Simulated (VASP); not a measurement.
A run of VASP 6.6.1:

File INCAR:

```
PREC = Accurate ; ENCUT = 500
EDIFF = 1E-7 ; ISMEAR = 0
SIGMA = 0.1 ; LREAL = False
LASPH = True ; NELM = 120
ALGO = Normal ; ISIF = 3
LWAVE = False ; LCHARG = False
GGA = PE ; IBRION = 2
NSW = 100 ; EDIFFG = -0.01
GGA_COMPAT = False ; NELMIN = 4
```

Contents of KPOINTS:

```
regular mesh
0
Gamma
  12 12 6
```

POSCAR

```
KCd2P2
1.0
    4.3477178704      0.0000000000      0.0000000000
   -2.1738589352      3.7652341243      0.0000000000
    0.0000000000      0.0000000000      8.0341183422
K Cd P
1 2 2
Direct
    0.0000000000      0.0000000000      0.0000000000
    0.3333333333      0.6666666667      0.6279753434
    0.6666666667      0.3333333333      0.3720246566
    0.3333333333      0.6666666667      0.2809168628
    0.6666666667      0.3333333333      0.7190831372
```

Potentials or basis: VASP PAW PBE potentials, release 64 (K_sv, Cd, P).

Command:

```console
$ cat potpaw_PBE.64/K_sv/POTCAR potpaw_PBE.64/Cd/POTCAR potpaw_PBE.64/P/POTCAR > POTCAR
$ mpirun -np 1 vasp_std > vasp.out
```

Hardware: 1 thread of AMD EPYC 7R43 64-Core Processor (Zen 3) (shared host).

Task: How long does it take, and how much memory?

Result: Run time: 29 min on 1 thread of AMD EPYC 7R43 64-Core Processor (Zen 3) (shared host), peak memory 0.46 GiB. Counts: scf iterations 60, k points 100, ion steps 7.
